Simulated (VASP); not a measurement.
# AgO (P4/mmm) in VASP: relaxation of cell and atoms with PBE

Aim: the relaxation of cell and atoms of AgO with PBE.

All numbers are computed with VASP 6.6.1; they aren't measurements. Logs are shortened: lines on timing, memory, paths and dates and some standing lists are left out, and cuts for length are marked.

### 1 The cell of the first run

Symmetry: P4/mmm, No. 123, tetragonal system. Conventional cell: a = 2.570 Å, b = 2.570 Å, c = 3.470 Å, α = 90.00°, β = 90.00°, γ = 90.00°. Ag (site symmetry 4/mmm) has 8 O at 2.51 Å and 4 Ag at 2.57 Å within 3.3 Å. O (site symmetry 4/mmm) has 8 Ag at 2.51 Å and 4 O at 2.57 Å within 3.3 Å.

### 2 Relaxation of cell and atoms, PBE, target pressure 15 GPa, at which the enthalpy is minimised

The input, INCAR:

```
SYSTEM = AgO
PREC     = Accurate       ! precision mode
ENCUT    = 600            ! plane-wave cutoff, eV
EDIFF    = 1E-7           ! SCF threshold, eV
ISMEAR   = -1             ! smearing method
SIGMA    = 0.05           ! smearing width, eV
LREAL    = .FALSE.        ! projectors in reciprocal space
LASPH    = .TRUE.         ! aspherical terms in the spheres
NELM     = 120            ! most SCF steps
ALGO     = Normal         ! electronic algorithm
ISIF     = 3              ! what is computed and relaxed
LWAVE    = .FALSE.        ! write WAVECAR
LCHARG   = .FALSE.        ! write CHGCAR
GGA      = PE             ! functional
IBRION   = 2              ! ionic algorithm
NSW      = 80             ! ionic steps
EDIFFG   = -0.01          ! ionic threshold
PSTRESS  = 150.0        
GGA_COMPAT= .FALSE.      
NELMIN   = 4
```

The input, KPOINTS:

```
regular mesh
0
G
  9 9 7
  0 0 0
```

The input, POSCAR:

```
AgO
1.0
    2.5700000000      0.0000000000      0.0000000000
    0.0000000000      2.5700000000      0.0000000000
    0.0000000000      0.0000000000      3.4695000000
Ag O
1 1
Direct
    0.0000000000      0.0000000000      0.0000000000
    0.5000000000      0.5000000000      0.5000000000
```

Potentials or basis: VASP PAW PBE potentials, release 64 (Ag, O).

Run with:

```sh
cat potpaw_PBE.64/Ag/POTCAR potpaw_PBE.64/O/POTCAR > POTCAR
mpirun -np 1 vasp_std > vasp.out
```

OUTCAR:

```text
SYSTEM = AgO
   PREC = Accurate
   ENCUT = 600
   EDIFF = 1E-7
   ISMEAR = -1
   LREAL = .FALSE.
   LASPH = .TRUE.
   NELM = 120
   ISIF = 3
   GGA = PE
   IBRION = 2
   NSW = 80
   EDIFFG = -0.01
   PSTRESS = 150.0
   NELMIN = 4

 ion  position               nearest neighbor table
   1  0.000  0.000  0.000-   2 2.51   2 2.51   2 2.51   2 2.51   2 2.51   2 2.51   2 2.51   2 2.51

   2  0.500  0.500  0.500-   1 2.51   1 2.51   1 2.51   1 2.51   1 2.51   1 2.51   1 2.51   1 2.51

  LATTYP: Found a simple tetragonal cell.
 ALAT       =     2.5700000000
 C/A-ratio  =     1.3500000000

  Lattice vectors:

 A1 = (   2.5700000000,   0.0000000000,   0.0000000000)
 A2 = (   0.0000000000,   2.5700000000,   0.0000000000)
 A3 = (   0.0000000000,   0.0000000000,   3.4695000000)

Analysis of symmetry for initial positions (statically):
=====================================================================
 Subroutine PRICEL returns:
 Original cell was already a primitive cell.

 Routine SETGRP: Setting up the symmetry group for a
 simple tetragonal supercell.

 Subroutine GETGRP returns: Found 16 space group operations
 (whereof 16 operations were pure point group operations)
 out of a pool of 16 trial point group operations.

The static configuration has the point symmetry D_4h.

Analysis of symmetry for dynamics (positions and initial velocities):
=====================================================================
 Subroutine PRICEL returns:
 Original cell was already a primitive cell.

 Routine SETGRP: Setting up the symmetry group for a
 simple tetragonal supercell.

 Subroutine GETGRP returns: Found 16 space group operations
 (whereof 16 operations were pure point group operations)
 out of a pool of 16 trial point group operations.

The dynamic configuration has the point symmetry D_4h.

 Subroutine INISYM returns: Found 16 space group operations
 (whereof 16 operations are pure point group operations),
 and found     1 'primitive' translations

----------------------------------------------------------------------------------------

                                     Primitive cell

  volume of cell :      22.9157

[... 112 lines left out ...]
   LORBIT       =      0    0 simple, 1 ext, 2 COOP (PROOUT), +10 PAW based schemes
   GGA     = PE    functional components
   LHFCALC =     F    Hartree Fock is set to
   AEXX    =    0.0000 exact exchange contribution
   IVDW    =     0    specifies the selected vdW correction
   LEPSILON=     F    determine dielectric tensor
   LRPA    =     F    only Hartree local field effects (RPA)
 conjugate gradient relaxation of ions
 non-spin polarized calculation
  energy-cutoff  :      600.00
  volume of cell :       22.92
 maximum number of plane-waves:       779
 NGX is ok and might be reduce to    24
   NGX = 11   NGY = 11   NGZ = 13

--------------------------------------- Ionic step        1  -------------------------------------------

 number of electron      16.9999999 magnetization

 Free energy of the ion-electron system (eV)
  ---------------------------------------------------
  ext. energy  EPLUGINS =         0.00000000
  ---------------------------------------------------
  free energy    TOTEN  =        -6.37411047 eV

  energy without entropy =       -6.34865801  energy(sigma->0) =       -6.36138424

------------------------ aborting loop because EDIFF is reached ----------------------------------------

  FORCE on cell =-STRESS in cart. coord.  units (eV):
  Direction    XX          YY          ZZ          XY          YZ          ZX
  --------------------------------------------------------------------------------------
  -------------------------------------------------------------------------------------
  Total        3.9130872      3.9130872     -1.2870269      0.0000000      0.0000000     -0.0000000
  in kB      273.5879501    273.5879501    -89.9839513      0.0000000      0.0000000     -0.0000000
  external PRESSURE =       2.3973163 kB  Pullay stress =     150.0000000 kB
[... 97 lines left out ...]
  energy  without entropy=       -6.0242158308  energy(sigma->0) =       -6.03163753

  enthalpy is  TOTEN    =        -4.0729643658 eV   P V=        1.9660948598

[... ionic steps 4 to 7 ...]

--------------------------------------- Ionic step        8  -------------------------------------------

 number of electron      17.0000006 magnetization

------------------------ aborting loop because EDIFF is reached ----------------------------------------
[... 71 lines left out ...]
--------------------------------------- Ionic step       10  -------------------------------------------

 number of electron      17.0000005 magnetization

 Free energy of the ion-electron system (eV)
  ---------------------------------------------------
  ext. energy  EPLUGINS =         0.00000000
  ---------------------------------------------------
  free energy    TOTEN  =        -6.94327653 eV

  energy without entropy =       -6.92118375  energy(sigma->0) =       -6.93223014

 E-fermi :   7.3881     XC(G=0): -12.8296

 val. band max:        7.3807193866   @ k =   0.3333   0.0000   0.1429
 cond. band min:       7.4016447625   @ k =   0.3333   0.2222   0.1429
 fundamental gap:      0.0209253760
 Fermi energy:         7.3880604086

 k-point     1 :       0.0000    0.0000    0.0000
  band No.  band energies     occupation
      1     -10.9800      2.00000
      2       2.3731      2.00000
      3       2.3765      2.00000
      4       5.0357      2.00000
      5       5.0400      2.00000
      6       5.0400      2.00000
      7       5.6357      2.00000
      8       5.6357      2.00000
      9       5.6397      2.00000
     10       7.8433      0.00022
     11      24.2811      0.00000
     12      24.2950      0.00000
[... 331 lines left out ...]
 k-point    24 :       0.4444    0.1111    0.1429
  band No.  band energies     occupation
      1     -10.0229      2.00000
      2       0.9056      2.00000
      3       2.6535      2.00000
      4       3.0514      2.00000
      5       3.5880      2.00000
      6       4.8082      2.00000
      7       5.8234      2.00000
      8       6.2815      2.00000
      9       7.7396      0.00177
     10      13.9530      0.00000
     11      15.9429      0.00000
     12      22.8354      0.00000

 [... further k-points ...]

------------------------ aborting loop because EDIFF is reached ----------------------------------------

  FORCE on cell =-STRESS in cart. coord.  units (eV):
  Direction    XX          YY          ZZ          XY          YZ          ZX
  --------------------------------------------------------------------------------------
  -------------------------------------------------------------------------------------
  Total        2.0502650      2.0502650      2.0682099      0.0000000      0.0000000      0.0000000
  in kB      149.9326513    149.9326513    151.2449370      0.0000000      0.0000000      0.0000000
  external PRESSURE =       0.3700798 kB  Pullay stress =     150.0000000 kB
[... 21 lines left out ...]
  energy  without entropy=       -6.9211837538  energy(sigma->0) =       -6.93223014

  enthalpy is  TOTEN    =        -4.8920905856 eV   P V=        2.0511859395

 reached required accuracy - stopping structural energy minimisation
```

Wall time 96 s (1 thread of Intel Xeon 8481C, shared host); peak memory 0.17 GiB.

Results:

```yaml
Free_energy: -6.9433 eV
Relaxed_volume: 10.95 Å³/atom
Relaxed_cell: a = 2.799 Å, b = 2.799 Å, c = 2.796 Å, α = 90.00°, β = 90.00°, γ = 90.00°
Space_group_after_relaxing_to_0.1_Å: Pm-3m (No. 221)
Energy_change_on_relaxing_the_run_minimises_the_enthalpy: -284.6 meV/atom
Ionic_steps: 10
Pressure_after_relaxing: 15.0 GPa
Band_gap_on_the_k_mesh: zero (an odd number of electrons rules out a gap without spin polarisation)
```

Stress tensor (GPa, compression positive):
```
14.99  0.00  0.00
 0.00 14.99  0.00
 0.00  0.00 15.12
```

Step by step:
| step | energy change (eV) | largest force (eV/Å) | pressure (GPa) | volume (Å³) |
| --- | --- | --- | --- | --- |
| 1 | 0.0000 | 0.0000 | 15.24 | 22.92 |
| 2 | -0.3943 | 0.0000 | 10.24 | 22.85 |
| 3 | 0.3351 | 0.0000 | 38.64 | 21.00 |
| 4 | -0.5883 | 0.0000 | 9.59 | 22.60 |
| 5 | -0.6058 | 0.0000 | 11.02 | 22.36 |
| 6 | -0.6078 | 0.0000 | 10.79 | 22.39 |
| 7 | -0.4890 | 0.0000 | 22.13 | 21.22 |
| 8 | -0.5705 | 0.0000 | 14.88 | 21.92 |
| 9 | -0.5697 | 0.0000 | 14.98 | 21.92 |
| 10 | -0.5692 | 0.0000 | 15.04 | 21.91 |

Final structure:
```yaml
crystal:
  lattice:
    - [2.79905, 0.00000, 0.00000]
    - [0.00000, 2.79905, 0.00000]
    - [0.00000, 0.00000, 2.79643]
  atoms:
    - { symbol: Ag, position: [0.00000, 0.00000, 0.00000] }
    - { symbol: O, position: [0.50000, 0.50000, 0.50000] }
```

Levels at points of the mesh, in eV from the Fermi level:
| k point | band 6 | band 7 | band 8 | band 9 | band 10 | band 11 | band 12 |
| --- | --- | --- | --- | --- | --- | --- | --- |
| (0.00, 0.00, 0.00) | -2.35 | -1.75 | -1.75 | -1.75 | 0.46 | 16.89 | 16.91 |

Caveat: the cell is relaxed towards a set pressure, so the run minimises the enthalpy, not the energy; a cell axis changed by over 15 % at a fixed basis, so the end point is rough; an odd number of electrons without spin polarisation forces a metal; a magnetic or distorted state may lie lower.

The gap in the log of VASP goes by the Fermi energy; the results here count the filled bands.